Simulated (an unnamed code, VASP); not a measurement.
## Two plane-wave programs on InGa3AsP

```
In Ga P As
1.0
     6.25266    0.00000    0.00000
    -3.12633    5.41496    0.00000
     0.00000    0.00000    3.88664
In Ga P As
1 3 1 1
Direct
  0.66667 0.33333 0.00000
  0.67726 0.83863 0.50000
  0.16137 0.83863 0.50000
  0.16137 0.32274 0.50000
  0.00000 0.00000 0.00000
  0.33333 0.66667 0.00000
```

Change from the starting cell: species swapped into the LaAlCuNi3 type (P-6m2, No. 187).

Alike in both runs: functional PBE; k mesh 3 × 3 × 4; occupations gaussian, width 0.1 eV; no spin polarisation.

The unnamed code relaxed the structure, and its values are those at the end. VASP's run is a single point on that final structure, the one shown.

|  | VASP | unnamed code |
| --- | --- | --- |
| version | VASP 6.6.1 | unnamed code |
| potentials or method | VASP PAW PBE potentials, release 64 (In_d, Ga_d, P, As) | scalar-relativistic, plane waves, PAW |
| plane-wave cutoff (eV) | 520 | 420 |
| valence electrons in the cell | 62 | 72 |

|  | VASP | unnamed code | unnamed code less VASP |
| --- | --- | --- | --- |
| gap on the k mesh at the Fermi level (eV) | none | none | - |
| pressure (GPa) | 0.0 | 0.0 | -0.04 |

A gap of «none» marks a metal or a gap that the smearing closes. VASP's potentials hold 62 valence electrons a cell and the unnamed code's 72, so a difference there can come from the potentials and not from the codes.

The k mesh is coarse, so the values compare programs but aren't converged.

Cost of the runs:

- unnamed code: 76 s of wall time on 1 thread of an Intel Xeon at 2.5 GHz (Skylake/Cascade Lake), started by `dft run input.yaml --threads 1 --pin off --max-ram 2560MiB --backend cpu --events-out ev --progress --plain --runs-dir out`.

Each time is that of a single run on a shared host, so it is rough. The unnamed code's time covers its whole relaxation, of 6 steps. The unnamed code was a development build.
